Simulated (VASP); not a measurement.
**HfSiF: relaxation of cell and atoms with PBE**

HfSiF:

```
Hf Si F
1.0
     2.95380    0.00000    0.00000
    -1.47690    2.55807    0.00000
     0.00000    0.00000    7.96048
Hf Si F
1 1 1
Direct
  0.00000 0.00000 0.11649
  0.00000 0.00000 0.45465
  0.66667 0.33333 0.93054
```

```json
{"Program": "VASP 6.6.1", "Task": "relaxation of cell and atoms", "Functional": "PBE", "Potentials or basis": "VASP PAW PBE potentials, release 64 (Hf_pv, Si, F)", "Cutoff": "600 eV", "k mesh": "18 × 18 × 6", "Occupations": "gaussian, width 0.1 eV", "Spin": "no spin polarisation", "Dipole correction": "no", "Further INCAR settings": "ALGO = Normal; EDIFF = 1e-06; IBRION = 2; EDIFFG = -0.01; NSW = 100; ISIF = 3"}
```

```yaml
Relaxed_volume: 20.36 Å³/atom
Relaxed_cell: a = 2.961 Å, b = 2.961 Å, c = 8.044 Å, α = 90.00°, β = 90.00°, γ = 120.00°
Space_group_after_relaxing_to_0.05_Å: P3m1 (No. 156)
Energy_gained_by_relaxing: 2.0 meV/atom
Ionic_steps: 25
Pressure_after_relaxing: 0.0 GPa
Largest_force_after_relaxing: 0.009 eV/Å
```

Forces on the atoms (eV/Å):
```
Hf   0.000  0.000  0.008
Si   0.000  0.000 -0.009
F    0.000  0.000  0.001
```

Step by step:
```tsv
step	energy change (eV)	largest force (eV/Å)	pressure (GPa)	volume (Å³)
1	0.0000	0.2178	-0.62	60.15
2	-0.0049	0.0721	0.52	59.47
3	-0.0051	0.0705	0.35	59.58
4	-0.0054	0.0573	-0.07	59.86
5	-0.0055	0.0219	0.06	59.78
6	-0.0055	0.0137	0.03	59.84
7	-0.0055	0.0225	-0.02	59.90
8	-0.0055	0.0200	-0.04	59.88
9	-0.0055	0.0170	-0.02	59.86
10	-0.0056	0.0143	0.02	59.87
11	-0.0056	0.0262	0.10	59.88
12	-0.0056	0.0249	0.10	59.89
13	-0.0056	0.0232	0.10	59.91
14	-0.0057	0.0191	0.09	59.95
15	-0.0057	0.0114	0.09	60.02
16	-0.0058	0.0103	0.09	60.18
17	-0.0059	0.0374	0.03	60.49
18	-0.0059	0.0338	0.03	60.55
19	-0.0061	0.0230	0.01	60.75
20	-0.0061	0.0161	-0.11	61.14
21	-0.0061	0.0129	-0.10	61.10
22	-0.0061	0.0111	-0.04	60.92
23	-0.0061	0.0137	-0.07	61.04
24	-0.0061	0.0132	-0.09	61.07
25	-0.0061	0.0090	-0.02	61.08
```

Final structure:
```cif
data_structure
_symmetry_space_group_name_H-M 'P 1'
_symmetry_Int_Tables_number 1
_cell_length_a 2.9612
_cell_length_b 2.9612
_cell_length_c 8.0440
_cell_angle_alpha 90.000
_cell_angle_beta 90.000
_cell_angle_gamma 120.000
_cell_volume 61.08
loop_
_atom_site_label
_atom_site_type_symbol
_atom_site_fract_x
_atom_site_fract_y
_atom_site_fract_z
_atom_site_occupancy
Hf1 Hf 0.00000 0.00000 0.11818 1
Si1 Si 0.00000 0.00000 0.44751 1
F1 F 0.66667 0.33333 0.93599 1
```

Levels at points of the mesh, in eV from the Fermi level:
```
           k point  band 6  band 7  band 8  band 9  band 10  band 11  band 12  band 13  band 14
(0.00, 0.00, 0.00)   -7.87   -6.37   -6.37   -3.63    -2.19     1.75     1.75     2.44     4.79
(0.50, 0.00, 0.00)   -7.14   -6.63   -5.41   -3.93    -1.94     0.27     0.57     3.56     5.31
(0.00, 0.00, 0.50)   -7.80   -6.37   -6.37   -3.94    -1.92     1.75     1.75     3.49     4.12
(0.50, 0.00, 0.50)   -7.14   -6.63   -5.42   -3.94    -1.95     0.24     0.64     3.57     5.14
```

Run time: 16 min on 1 thread of Intel(R) Xeon(R) Platinum 8488C (Sapphire Rapids) (shared host), peak memory 0.41 GiB.

Caveat: spin-orbit coupling is left out, which moves the levels of the heavy elements; an odd number of electrons without spin polarisation forces a metal; a magnetic or distorted state may lie lower.
